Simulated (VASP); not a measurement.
# Te2As (P-4m2) in VASP: relaxation of cell and atoms with PBE

Aim: the relaxation of cell and atoms of Te2As with PBE.

All numbers are computed with VASP 6.6.1; they aren't measurements. Logs are shortened: lines on timing, memory, paths and dates and some standing lists are left out, and cuts for length are marked.

### Step 1. The cell of the first run

Symmetry: P-4m2, No. 115, tetragonal system. The conventional cell has a = 4.036 Å, b = 4.036 Å, c = 5.984 Å, α = 90.00°, β = 90.00°, γ = 90.00°. Te (site symmetry 2mm) has 2 As at 2.61 Å within 3.4 Å. As (site symmetry -4m2) has 4 Te at 2.61 Å within 3.4 Å.

The cell was generated, and may not be a known phase.

### Step 2. Relaxation of cell and atoms, PBE

Input file INCAR:

```
SYSTEM = Te2As
  PREC = Accurate
  ENCUT = 500
  EDIFF = 1E-7
  ISMEAR = 0
  SIGMA = 0.2
  LREAL = .FALSE.
  LASPH = .TRUE.
  NELM = 120
  ALGO = Normal
  ISIF = 3
  LWAVE = .FALSE.
  LCHARG = .FALSE.
  GGA = PE
  IBRION = 2
  NSW = 36
  EDIFFG = -0.08
  GGA_COMPAT = .FALSE.
  NELMIN = 4
```

Input file KPOINTS:

```
Automatic mesh
0
G
  5 5 3
  0 0 0
```

Input file POSCAR:

```
Te2As
1.0
    4.0359163300      0.0000000000      0.0000000000
    0.0000000000      4.0359163300      0.0000000000
    0.0000000000      0.0000000000      5.9843660500
Te As
2 1
Direct
    0.5000000000      0.0000000000      0.7777620000
    0.0000000000      0.5000000000      0.2222380000
    0.0000000000      0.0000000000      0.5000000000
```

Potentials or basis: VASP PAW PBE potentials, release 64 (Te, As).

Run with:

```sh
cat potpaw_PBE.64/Te/POTCAR potpaw_PBE.64/As/POTCAR > POTCAR
mpirun -np 1 vasp_std > vasp.out
```

OUTCAR:

```text
SYSTEM = Te2As
   PREC = Accurate
   ENCUT = 500
   EDIFF = 1E-7
   ISMEAR = 0
   LREAL = .FALSE.
   LASPH = .TRUE.
   NELM = 120
   ISIF = 3
   GGA = PE
   IBRION = 2
   NSW = 36
   EDIFFG = -0.08
   NELMIN = 4

 ion  position               nearest neighbor table
   1  0.500  0.000  0.778-   3 2.61   3 2.61
   2  0.000  0.500  0.222-   3 2.61   3 2.61
   3  0.000  0.000  0.500-   1 2.61   2 2.61   2 2.61   1 2.61

  LATTYP: Found a simple tetragonal cell.
 ALAT       =     4.0359163300
 C/A-ratio  =     1.4827775307

  Lattice vectors:

 A1 = (   4.0359163300,   0.0000000000,   0.0000000000)
 A2 = (   0.0000000000,   4.0359163300,   0.0000000000)
 A3 = (   0.0000000000,   0.0000000000,   5.9843660500)

Analysis of symmetry for initial positions (statically):
=====================================================================
 Subroutine PRICEL returns:
 Original cell was already a primitive cell.

 Routine SETGRP: Setting up the symmetry group for a
 simple tetragonal supercell.

 Subroutine GETGRP returns: Found  8 space group operations
 (whereof  8 operations were pure point group operations)
 out of a pool of 16 trial point group operations.

The static configuration has the point symmetry D_2d.

Analysis of symmetry for dynamics (positions and initial velocities):
=====================================================================
 Subroutine PRICEL returns:
 Original cell was already a primitive cell.

 Routine SETGRP: Setting up the symmetry group for a
 simple tetragonal supercell.

 Subroutine GETGRP returns: Found  8 space group operations
 (whereof  8 operations were pure point group operations)
 out of a pool of 16 trial point group operations.

The dynamic configuration has the point symmetry D_2d.

 Subroutine INISYM returns: Found  8 space group operations
 (whereof  8 operations are pure point group operations),
 and found     1 'primitive' translations

----------------------------------------------------------------------------------------

                                     Primitive cell

  volume of cell :      97.4771

  direct lattice vectors                    reciprocal lattice vectors
     4.035916330  0.000000000  0.000000000     0.247775206  0.000000000  0.000000000
     0.000000000  4.035916330  0.000000000     0.000000000  0.247775206  0.000000000
     0.000000000  0.000000000  5.984366050     0.000000000  0.000000000  0.167102078

  length of vectors
     4.035916330  4.035916330  5.984366050     0.247775206  0.247775206  0.167102078

  position of ions in fractional coordinates (direct lattice)
     0.500000000  0.000000000  0.777762000
     0.000000000  0.500000000  0.222238000
     0.000000000  0.000000000  0.500000000

  ion indices of the primitive-cell ions
   primitive index   ion index
                 1           1
                 2           2
                 3           3

----------------------------------------------------------------------------------------

 KPOINTS: Automatic mesh

Automatic generation of k-mesh.
 Grid dimensions read from file:
 generate k-points for:    5    5    3

 Generating k-lattice:

  Cartesian coordinates                     Fractional coordinates (reciprocal lattice)
     0.049555041  0.000000000  0.000000000     0.200000000  0.000000000  0.000000000
     0.000000000  0.049555041  0.000000000     0.000000000  0.200000000  0.000000000
     0.000000000  0.000000000  0.055700693     0.000000000  0.000000000  0.333333333

  Length of vectors
     0.049555041  0.049555041  0.055700693

  Shift w.r.t. Gamma in fractional coordinates (k-lattice)
     0.000000000  0.000000000  0.000000000

 Subroutine IBZKPT returns following result:
 ===========================================

 Found     12 irreducible k-points:

 Following reciprocal coordinates:
            Coordinates               Weight
  0.000000  0.000000  0.000000      1.000000
  0.200000  0.000000  0.000000      4.000000
  0.400000  0.000000  0.000000      4.000000
  0.200000  0.200000  0.000000      4.000000
  0.400000  0.200000  0.000000      8.000000
  0.400000  0.400000  0.000000      4.000000
  0.000000  0.000000  0.333333      2.000000
  0.200000  0.000000  0.333333      8.000000
  0.400000  0.000000  0.333333      8.000000
  0.200000  0.200000  0.333333      8.000000
  0.400000  0.200000  0.333333     16.000000
  0.400000  0.400000  0.333333      8.000000
   k-points           NKPTS =     12   k-points in BZ     NKDIM =     12   number of bands    NBANDS=     12
   number of dos      NEDOS =    301   number of ions     NIONS =      3
   total plane-waves  NPLWV =  43200
   dimension x,y,z NGX =    30 NGY =   30 NGZ =   48
   dimension x,y,z NGXF=    60 NGYF=   60 NGZF=   96
   ions per type =               2   1
   NGX,Y,Z   is equivalent  to a cutoff of  12.36, 12.36, 13.33 a.u.
   NGXF,Y,Z  is equivalent  to a cutoff of  24.71, 24.71, 26.67 a.u.
 SYSTEM =  Te2As
   PREC   = accura    normal or accurate (medium, high low for compatibility)
   ISTART =      0    job   : 0-new  1-cont  2-samecut
   ICHARG =      2    charge: 1-file 2-atom 10-const
   ISPIN  =      1    spin polarized calculation?
   LNONCOLLINEAR =      F non collinear calculations
   LSORBIT =      F    spin-orbit coupling
   LASPH  =      T    aspherical Exc in radial PAW
   ENCUT  =  500.0 eV  36.75 Ry    6.06 a.u.   7.36  7.36 10.91*2*pi/ulx,y,z
   NELM   =    120;   NELMIN=  4; NELMDL= -5     # of ELM steps
   EDIFF  = 0.1E-06   stopping-criterion for ELM
   LREAL  =      F    real-space projection
   EDIFFG = -.8E-01   stopping-criterion for IOM
   NSW    =     36    number of steps for IOM
   IBRION =      2    ionic relax: 0-MD 1-quasi-New 2-CG
   NFREE  =      1    steps in history (QN), initial steepest desc. (CG)
   ISIF   =      3    stress and relaxation
   ISYM   =      2    0-nonsym 1-usesym 2-fastsym
   POTIM  = 0.5000    time-step for ionic-motion
   TEBEG  =    0.0;   TEEND  =   0.0 temperature during run
   PSTRESS=    0.0 pullay stress
   NELECT =      17.0000    total number of electrons
   NUPDOWN=      -1.0000    fix difference up-down
   EMIN   =  10.00;   EMAX   =-10.00  energy-range for DOS
   EFERMI =   0.00;   METHOD = LEGACY
   ISMEAR =     0;   SIGMA  =   0.20  broadening in eV -4-tet -1-fermi 0-gaus
   EFERMI_NEDOS =   21; number of points for ismear=-14 and -15
   IALGO  =     38    algorithm
   IMIX   =      4    mixing-type and parameters
     AMIX     =   0.40;   BMIX     =  1.00
     AMIX_MAG =   1.60;   BMIX_MAG =  1.00
  volume/ion in A,a.u.               =      32.49       219.27
  Fermi-wavevector in a.u.,A,eV,Ry     =   0.914654  1.728446 11.382532  0.836593
  Thomas-Fermi vector in A             =   2.039306
   LORBIT       =      0    0 simple, 1 ext, 2 COOP (PROOUT), +10 PAW based schemes
   GGA     = PE    functional components
   LHFCALC =     F    Hartree Fock is set to
   AEXX    =    0.0000 exact exchange contribution
   IVDW    =     0    specifies the selected vdW correction
   LEPSILON=     F    determine dielectric tensor
   LRPA    =     F    only Hartree local field effects (RPA)
 conjugate gradient relaxation of ions
 non-spin polarized calculation
 Gauss-broadening in eV      SIGMA  =   0.20
  energy-cutoff  :      500.00
  volume of cell :       97.48
 maximum number of plane-waves:      2517
 NGX is ok and might be reduce to    30

--------------------------------------- Ionic step        1  -------------------------------------------

 number of electron      17.0000003 magnetization

 Free energy of the ion-electron system (eV)
  ---------------------------------------------------
  ext. energy  EPLUGINS =         0.00000000
  ---------------------------------------------------
  free energy    TOTEN  =       -10.15107003 eV

  energy without entropy =      -10.09071650  energy(sigma->0) =      -10.12089327

------------------------ aborting loop because EDIFF is reached ----------------------------------------

  FORCE on cell =-STRESS in cart. coord.  units (eV):
  Direction    XX          YY          ZZ          XY          YZ          ZX
  --------------------------------------------------------------------------------------
  -------------------------------------------------------------------------------------
  Total        2.3776496      2.3776496      3.2161741      0.0000000      0.0000000     -0.0000000
  in kB       39.0801275     39.0801275     52.8624965      0.0000000      0.0000000     -0.0000000
  external PRESSURE =      43.6742505 kB  Pullay stress =       0.0000000 kB

 VOLUME and BASIS-vectors are now :
 -----------------------------------------------------------------------------
  energy-cutoff  :      500.00
  volume of cell :       97.48
      direct lattice vectors                 reciprocal lattice vectors
     4.035916330  0.000000000  0.000000000     0.247775206  0.000000000  0.000000000
     0.000000000  4.035916330  0.000000000     0.000000000  0.247775206  0.000000000
     0.000000000  0.000000000  5.984366050     0.000000000  0.000000000  0.167102078

 POSITION                                       TOTAL-FORCE (eV/Angst)
 -----------------------------------------------------------------------------------
      2.01796      0.00000      4.65441        -0.000000     -0.000000      1.083432
      0.00000      2.01796      1.32995        -0.000000      0.000000     -1.083432
      0.00000      0.00000      2.99218         0.000000     -0.000000      0.000000
 -----------------------------------------------------------------------------------
    total drift:                               -0.000000      0.000000     -0.000000

  FREE ENERGIE OF THE ION-ELECTRON SYSTEM (eV)
  ---------------------------------------------------
  free  energy   TOTEN  =       -10.1510700309 eV
[... 239 lines left out ...]
 VOLUME and BASIS-vectors are now :
 -----------------------------------------------------------------------------
  energy-cutoff  :      500.00
  volume of cell :       94.94
      direct lattice vectors                 reciprocal lattice vectors
     3.867220843  0.000000000  0.000000000     0.258583629  0.000000000  0.000000000
     0.000000000  3.867220843  0.000000000     0.000000000  0.258583629 -0.000000000
     0.000000000  0.000000000  6.347980526    -0.000000000  0.000000000  0.157530414

 POSITION                                       TOTAL-FORCE (eV/Angst)
 -----------------------------------------------------------------------------------
      1.93361      3.86722      5.14055        -0.000000      0.000000      0.035779
      3.86722      1.93361      1.20743        -0.000000     -0.000000     -0.035779
      0.00000      3.86722      3.17399         0.000000      0.000000      0.000000
 -----------------------------------------------------------------------------------
    total drift:                                0.000000     -0.000000     -0.000000

  FREE ENERGIE OF THE ION-ELECTRON SYSTEM (eV)
  ---------------------------------------------------
  free  energy   TOTEN  =       -10.4521639557 eV

  energy  without entropy=      -10.4125566164  energy(sigma->0) =      -10.43236029

--------------------------------------- Ionic step        9  -------------------------------------------

 number of electron      16.9999999 magnetization

 Free energy of the ion-electron system (eV)
  ---------------------------------------------------
  ext. energy  EPLUGINS =         0.00000000
  ---------------------------------------------------
  free energy    TOTEN  =       -10.45262742 eV

  energy without entropy =      -10.41377327  energy(sigma->0) =      -10.43320035

 E-fermi :   5.2146     XC(G=0):  -9.0766

 val. band max:        5.1055006755   @ k =   0.2000   0.2000   0.0000
 cond. band min:       5.2679559543   @ k =   0.4000   0.0000   0.3333
 fundamental gap:      0.1624552788
 Fermi energy:         5.2146465903

 k-point     1 :       0.0000    0.0000    0.0000
  band No.  band energies     occupation
      1      -8.4897      2.00000
      2      -5.9566      2.00000
      3      -4.3716      2.00000
      4       2.5223      2.00000
      5       2.5223      2.00000
      6       3.1225      2.00000
      7       3.8556      2.00000
      8       5.4648      0.07696
      9       5.4648      0.07696
     10       6.8212      0.00000
     11       6.8212      0.00000
     12       7.0848      0.00000

 k-point     2 :       0.2000    0.0000    0.0000
  band No.  band energies     occupation
      1      -8.2179      2.00000
      2      -5.8750      2.00000
      3      -4.2948      2.00000
      4       0.9039      2.00000
      5       2.6545      2.00000
      6       2.7305      2.00000
      7       3.3197      2.00000
      8       5.3479      0.34599
      9       5.4879      0.05331
     10       6.3351      0.00000
     11       6.9451      0.00000
     12       8.2417      0.00000
[... 161 lines left out ...]
 VOLUME and BASIS-vectors are now :
 -----------------------------------------------------------------------------
  energy-cutoff  :      500.00
  volume of cell :       94.27
      direct lattice vectors                 reciprocal lattice vectors
     3.856987767  0.000000000  0.000000000     0.259269684  0.000000000  0.000000000
     0.000000000  3.856987767  0.000000000     0.000000000  0.259269684 -0.000000000
     0.000000000  0.000000000  6.336898998    -0.000000000  0.000000000  0.157805892

 POSITION                                       TOTAL-FORCE (eV/Angst)
 -----------------------------------------------------------------------------------
      1.92849      0.00000      5.13438         0.000000      0.000000      0.053991
      0.00000      1.92849      1.20252         0.000000     -0.000000     -0.053991
      0.00000      0.00000      3.16845         0.000000     -0.000000      0.000000
 -----------------------------------------------------------------------------------
    total drift:                                0.000000      0.000000     -0.000000

  FREE ENERGIE OF THE ION-ELECTRON SYSTEM (eV)
  ---------------------------------------------------
  free  energy   TOTEN  =       -10.4526274211 eV

  energy  without entropy=      -10.4137732725  energy(sigma->0) =      -10.43320035

 reached required accuracy - stopping structural energy minimisation
```

Run time: 2.2 min. Hardware: 1 thread of Intel Xeon 8481C, shared host; peak memory 0.21 GiB.

What came out:

- Free energy: -10.4526 eV
- Relaxed volume: 31.42 Å³/atom
- Relaxed cell: a = 3.857 Å, b = 3.857 Å, c = 6.337 Å, α = 90.00°, β = 90.00°, γ = 90.00°
- Space group after relaxing (to 0.1 Å): P-4m2 (No. 115)
- Energy gained by relaxing: 100.5 meV/atom
- Ionic steps: 9
- Pressure after relaxing: 0.0 GPa
- Largest force after relaxing: 0.054 eV/Å
- Band gap on the k mesh: zero (an odd number of electrons rules out a gap without spin polarisation)

Forces on the atoms (eV/Å):
```
Te   0.000  0.000  0.054
Te   0.000  0.000 -0.054
As   0.000  0.000  0.000
```

Stress tensor (GPa, compression positive):
```
 0.20  0.00  0.00
 0.00  0.20  0.00
 0.00  0.00 -0.32
```

The path:
```tsv
step	energy change (eV)	largest force (eV/Å)	pressure (GPa)	volume (Å³)
1	0.0000	1.0834	4.37	97.48
2	-0.1374	0.0715	-1.84	110.51
3	-0.1584	0.3212	-0.48	106.72
4	-0.1764	0.3210	-0.53	105.75
5	-0.2310	0.2670	-0.76	102.84
6	-0.2863	0.1764	-1.34	96.99
7	-0.2870	0.0563	-1.26	98.22
8	-0.3011	0.0358	-0.21	94.94
9	-0.3016	0.0540	0.02	94.27
```

Final structure:
```
Te As
1.0
     3.85699    0.00000    0.00000
     0.00000    3.85699    0.00000
     0.00000    0.00000    6.33690
Te As
2 1
Direct
  0.50000 0.00000 0.81024
  0.00000 0.50000 0.18976
  0.00000 0.00000 0.50000
```

Caveat: spin-orbit coupling is left out, which moves the levels of the heavy elements; an odd number of electrons without spin polarisation forces a metal; a magnetic or distorted state may lie lower; the relaxation stopped at a loose force limit of 0.08 eV/Å, so its end isn't a converged minimum.

The gap in the log of VASP goes by the Fermi energy; the results here count the filled bands.